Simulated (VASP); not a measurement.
Set up this calculation in VASP 6.6.1, as the native input.

```
Task                   : single point
Functional             : PBE
Potentials or basis    : VASP PAW PBE potentials, release 64 (C)
Cutoff                 : 520 eV
k mesh                 : 24 × 24 × 1
Occupations            : fermi-dirac, width 0.03 eV
Spin                   : no spin polarisation
Dipole correction      : yes
Further INCAR settings : ALGO = Normal; EDIFF = 1e-06; NBANDS = 8; NELMDL = -8
```

The structure of C lies in POSCAR:

```
C
1.0
    1.7253859014      0.0000000000      0.0000000000
   -0.8626929507      1.4942280220      0.0000000000
    0.0000000000      0.0000000000     23.8000000000
C
1
Direct
    0.0000000000      0.0000000000      0.4621848739
```

These files were run (other wordings do the same):

INCAR

```
  PREC = Accurate
  ENCUT = 520
  EDIFF = 1E-6
  ISMEAR = -1
  SIGMA = 0.03
  LREAL = False
  LASPH = True
  NELM = 120
  ALGO = Normal
  ISIF = 2
  LWAVE = False
  LCHARG = True
  LDIPOL = True
  IDIPOL = 3
  DIPOL = 0.5 0.5 0.462
  GGA = PE
  LELF = True
  LVHAR = True
  LVACPOTAV = True
  NBANDS = 8
  GGA_COMPAT = False
  NELMDL = -8
```

KPOINTS

```
regular mesh
0
Gamma
  24 24 1
```

Potentials or basis: VASP PAW PBE potentials, release 64 (C).

Command:

```console
$ cat potpaw_PBE.64/C/POTCAR > POTCAR
$ mpirun -np 1 vasp_std > vasp.out
```

It gave:

The band gap on the k mesh is zero (bands 2 and 3 overlap by 0.80 eV).

Wall time 40 s on 1 thread of Intel(R) Xeon(R) Processor (Emerald Rapids), with other jobs on the host, peak memory 0.17 GiB.
